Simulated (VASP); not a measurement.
# C in VASP: a series of runs, part 2 of 2

VASP 6.6.1. The steps go on from the part before.

## Step 3: Single point, r2SCAN

This run uses another cell than the first one, of 5.64 Å³/atom.

Contents of POSCAR:

```
C
1.0
   -1.2587876288      1.2587804609      1.7801031467
    1.2587804609     -1.2587876288      1.7801031467
    1.2587867180      1.2587867180     -1.7801162747
C
2
Direct
    0.9999990826      0.0000009174      0.0000000000
    0.7500009174      0.2499990826      0.5000000000
```

Contents of INCAR.step1:

```
  ALGO = Normal
  EDIFF = 1E-4
  ENCUT = 520
  GGA = PE
  ISMEAR = -1
  ISYM = 0
  LASPH = True
  LCHARG = False
  LREAL = False
  LWAVE = True
  NBANDS = 11
  NELM = 100
  PREC = Accurate
  SIGMA = 0.1
```

Contents of INCAR.step2:

```
  ALGO = Normal
  EDIFF = 1E-6
  ENCUT = 520
  ISIF = 2
  ISMEAR = -1
  ISTART = 1
  ISYM = 0
  LASPH = True
  LCHARG = False
  LMIXTAU = True
  LREAL = False
  LWAVE = False
  METAGGA = R2SCAN
  NBANDS = 11
  NELM = 100
  PREC = Accurate
  SIGMA = 0.1
```

Contents of KPOINTS:

```
k-points
0
Gamma
  17 17 12
```

Potentials or basis: VASP PAW PBE potentials, release 64 (C).

The run is started by

```
> cat potpaw_PBE.64/C/POTCAR > POTCAR
> cp INCAR.step1 INCAR
> mpirun -np 1 vasp_std > vasp.out
> cp INCAR.step2 INCAR
> mpirun -np 1 vasp_std > vasp.out
```

OUTCAR:

```text
EDIFF = 1E-6
   ENCUT = 520
   ISIF = 2
   ISMEAR = -1
   ISTART = 1
   ISYM = 0
   LASPH = True
   LREAL = False
   METAGGA = R2SCAN
   NELM = 100
   PREC = Accurate

 ion  position               nearest neighbor table
   1  1.000  0.000  0.000-   2 1.54   2 1.54   2 1.54   2 1.54
   2  0.750  0.250  0.500-   1 1.54   1 1.54   1 1.54   1 1.54

IMPORTANT INFORMATION: All symmetrisations will be switched off!
NOSYMM: (Re-)initialisation of all symmetry stuff for point group C_1.

----------------------------------------------------------------------------------------

                                     Primitive cell

  volume of cell :      11.2826

  direct lattice vectors                    reciprocal lattice vectors
    -1.258787629  1.258780461  1.780103147     0.000001608  0.397210329  0.280883400
     1.258780461 -1.258787629  1.780103147     0.397210329  0.000001608  0.280883400
     1.258786718  1.258786718 -1.780116275     0.397209008  0.397209008  0.000001599

  length of vectors
     2.517507052  2.517507052  2.517519008     0.486488982  0.486488982  0.561738366

  position of ions in fractional coordinates (direct lattice)
     0.999999083  0.000000917  1.000000000
     0.750000917  0.249999083  0.500000000

  ion indices of the primitive-cell ions
   primitive index   ion index
                 1           1
                 2           2

----------------------------------------------------------------------------------------

 KPOINTS: k-points

Automatic generation of k-mesh.
 Grid dimensions read from file:
 generate k-points for:   17   17   12

 Generating k-lattice:

  Cartesian coordinates                     Fractional coordinates (reciprocal lattice)
     0.000000095  0.023365313  0.016522553     0.058823529  0.000000000 -0.000000000
     0.023365313  0.000000095  0.016522553     0.000000000  0.058823529 -0.000000000
     0.033100751  0.033100751  0.000000133    -0.000000000 -0.000000000  0.083333333

  Length of vectors
     0.028616999  0.028616999  0.046811531

  Shift w.r.t. Gamma in fractional coordinates (k-lattice)
     0.000000000  0.000000000  0.000000000

 -----------------------------------------------------------------------------
|                                                                             |
|           W    W    AA    RRRRR   N    N  II  N    N   GGGG   !!!           |
|           W    W   A  A   R    R  NN   N  II  NN   N  G    G  !!!           |
|           W    W  A    A  R    R  N N  N  II  N N  N  G       !!!           |
|           W WW W  AAAAAA  RRRRR   N  N N  II  N  N N  G  GGG   !            |
|           WW  WW  A    A  R   R   N   NN  II  N   NN  G    G                |
|           W    W  A    A  R    R  N    N  II  N    N   GGGG   !!!           |
|                                                                             |
|     Your reciprocal lattice and k-lattice belong to different lattice       |
|     classes:                                                                |
|                                                                             |
|        The reciprocal lattice is body-centered tetragonal,                  |
|        whereas your k-lattice is base-centered monoclinic.                  |
|                                                                             |
|     Results are often still useful ...                                      |
|                                                                             |
 -----------------------------------------------------------------------------

 WARNING: IBZKPT: internal override: KBLOWUP is changed to .FALSE.
      ... skipping the blow-up phase ...

 Subroutine IBZKPT returns following result:
 ===========================================

 Found   1735 irreducible k-points:

 Following reciprocal coordinates:
            Coordinates               Weight
  0.000000  0.000000  0.000000      1.000000
  0.058824  0.000000  0.000000      2.000000
  0.117647 -0.000000  0.000000      2.000000
  0.176471 -0.000000  0.000000      2.000000
  0.235294 -0.000000  0.000000      2.000000
  0.294118 -0.000000  0.000000      2.000000
[... 16 lines left out ...]
 -0.235294  0.058824  0.000000      2.000000
 -0.176471  0.058824 -0.000000      2.000000
 [... further k-points ...]
   k-points           NKPTS =   1735   k-points in BZ     NKDIM =   1735   number of bands    NBANDS=     11
   number of dos      NEDOS =    301   number of ions     NIONS =      2
   total plane-waves  NPLWV =   8000
   dimension x,y,z NGX =    20 NGY =   20 NGZ =   20
   dimension x,y,z NGXF=    40 NGYF=   40 NGZF=   40
   ions per type =               2
   NGX,Y,Z   is equivalent  to a cutoff of  13.21, 13.21, 13.21 a.u.
   NGXF,Y,Z  is equivalent  to a cutoff of  26.41, 26.41, 26.41 a.u.
 SYSTEM =  unknown system
   PREC   = accura    normal or accurate (medium, high low for compatibility)
   ISTART =      1    job   : 0-new  1-cont  2-samecut
   ICHARG =      0    charge: 1-file 2-atom 10-const
   ISPIN  =      1    spin polarized calculation?
   LNONCOLLINEAR =      F non collinear calculations
   LSORBIT =      F    spin-orbit coupling
   LASPH  =      T    aspherical Exc in radial PAW
   ENCUT  =  520.0 eV  38.22 Ry    6.18 a.u.   4.68  4.68  4.68*2*pi/ulx,y,z
   NELM   =    100;   NELMIN=  2; NELMDL=  0     # of ELM steps
   EDIFF  = 0.1E-05   stopping-criterion for ELM
   LREAL  =      F    real-space projection
   EDIFFG = 0.1E-04   stopping-criterion for IOM
   NSW    =      0    number of steps for IOM
   IBRION =     -1    ionic relax: 0-MD 1-quasi-New 2-CG
   NFREE  =      0    steps in history (QN), initial steepest desc. (CG)
   ISIF   =      2    stress and relaxation
   ISYM   =      0    0-nonsym 1-usesym 2-fastsym
   POTIM  = 0.5000    time-step for ionic-motion
   TEBEG  =    0.0;   TEEND  =   0.0 temperature during run
   PSTRESS=    0.0 pullay stress
   NELECT =       8.0000    total number of electrons
   NUPDOWN=      -1.0000    fix difference up-down
   EMIN   =  10.00;   EMAX   =-10.00  energy-range for DOS
   EFERMI =   0.00;   METHOD = LEGACY
   ISMEAR =    -1;   SIGMA  =   0.10  broadening in eV -4-tet -1-fermi 0-gaus
   EFERMI_NEDOS =   21; number of points for ismear=-14 and -15
   IALGO  =     38    algorithm
   IMIX   =      4    mixing-type and parameters
     AMIX     =   0.40;   BMIX     =  1.00
     AMIX_MAG =   1.60;   BMIX_MAG =  1.00
  volume/ion in A,a.u.               =       5.64        38.07
  Fermi-wavevector in a.u.,A,eV,Ry     =   1.459830  2.758679 28.995440  2.131105
  Thomas-Fermi vector in A             =   2.576351
   LORBIT       =      0    0 simple, 1 ext, 2 COOP (PROOUT), +10 PAW based schemes
   METAGGA = R2SCAN    functional components
   LHFCALC =     F    Hartree Fock is set to
   AEXX    =    0.0000 exact exchange contribution
   IVDW    =     0    specifies the selected vdW correction
   LEPSILON=     F    determine dielectric tensor
   LRPA    =     F    only Hartree local field effects (RPA)
 non-spin polarized calculation
  energy-cutoff  :      520.00
  volume of cell :       11.28
 maximum number of plane-waves:       316
   NGX =  9   NGY =  9   NGZ =  9

 number of electron       7.9999999 magnetization

 Free energy of the ion-electron system (eV)
  ---------------------------------------------------
  ext. energy  EPLUGINS =         0.00000000
  ---------------------------------------------------
  free energy    TOTEN  =       -19.65721446 eV

  energy without entropy =      -19.65721446  energy(sigma->0) =      -19.65721446

 E-fermi :  11.6893     XC(G=0): -14.2876

 val. band max:        9.7920759572   @ k =   0.0000   0.0000   0.0000
 cond. band min:      14.1263138482   @ k =  -0.3529   0.3529   0.0000
 fundamental gap:      4.3342378910
 Fermi energy:        11.6892527648

 k-point     1 :       0.0000    0.0000    0.0000
  band No.  band energies     occupation
      1     -12.9788      2.00000
      2       9.7913      2.00000
      3       9.7913      2.00000
      4       9.7921      2.00000
      5      15.6415      0.00000
      6      15.6422      0.00000
      7      15.6422      0.00000
      8      23.7394      0.00000
      9      30.2598      0.00000
     10      37.2384      0.00000
     11      37.2410      0.00000
[... 309 lines left out ...]
 k-point    24 :      -0.1765    0.0588   -0.0000
  band No.  band energies     occupation
      1     -12.1773      2.00000
      2       6.1054      2.00000
      3       8.1135      2.00000
      4       8.8652      2.00000
      5      16.2431      0.00000
      6      17.8058      0.00000
      7      17.8676      0.00000
      8      24.2662      0.00000
      9      31.3898      0.00000
     10      32.0453      0.00000
     11      35.2033      0.00000

 [... further k-points ...]
[... 5 lines left out ...]
  --------------------------------------------------------------------------------------
  -------------------------------------------------------------------------------------
  Total        0.0768819      0.0768819      0.0802291      0.0000443      0.0002631      0.0002631
  in kB       10.9175990     10.9176095     11.3929255      0.0062949      0.0373645      0.0373625
  external PRESSURE =      11.0760446 kB  Pullay stress =       0.0000000 kB

 VOLUME and BASIS-vectors are now :
 -----------------------------------------------------------------------------
  energy-cutoff  :      520.00
  volume of cell :       11.28
      direct lattice vectors                 reciprocal lattice vectors
    -1.258787629  1.258780461  1.780103147     0.000001608  0.397210329  0.280883400
     1.258780461 -1.258787629  1.780103147     0.397210329  0.000001608  0.280883400
     1.258786718  1.258786718 -1.780116275     0.397209008  0.397209008  0.000001599

 POSITION                                       TOTAL-FORCE (eV/Angst)
 -----------------------------------------------------------------------------------
     -1.25879      1.25878      1.78010        -0.000157      0.000157     -0.000000
     -0.00000      1.25878      0.89005         0.000157     -0.000157      0.000000
 -----------------------------------------------------------------------------------
    total drift:                                0.000000      0.000000     -0.000000

  FREE ENERGIE OF THE ION-ELECTRON SYSTEM (eV)
  ---------------------------------------------------
  free  energy   TOTEN  =       -19.6572144560 eV

  energy  without entropy=      -19.6572144560  energy(sigma->0) =      -19.65721446
```

Wall time 15 min (1 thread of Intel Xeon Platinum 8259CL at 2.50GHz (Skylake/Cascade Lake), shared host); peak memory 0.27 GiB.

Results:

* Free energy: -19.6572 eV
* Pressure: 1.1 GPa
* Band gap on the k mesh: 4.33 eV (least direct gap 5.85 eV)

Caveat: the PAW data sets were made with another functional, which shifts forces and pressure a little. A k mesh can miss the band edges.
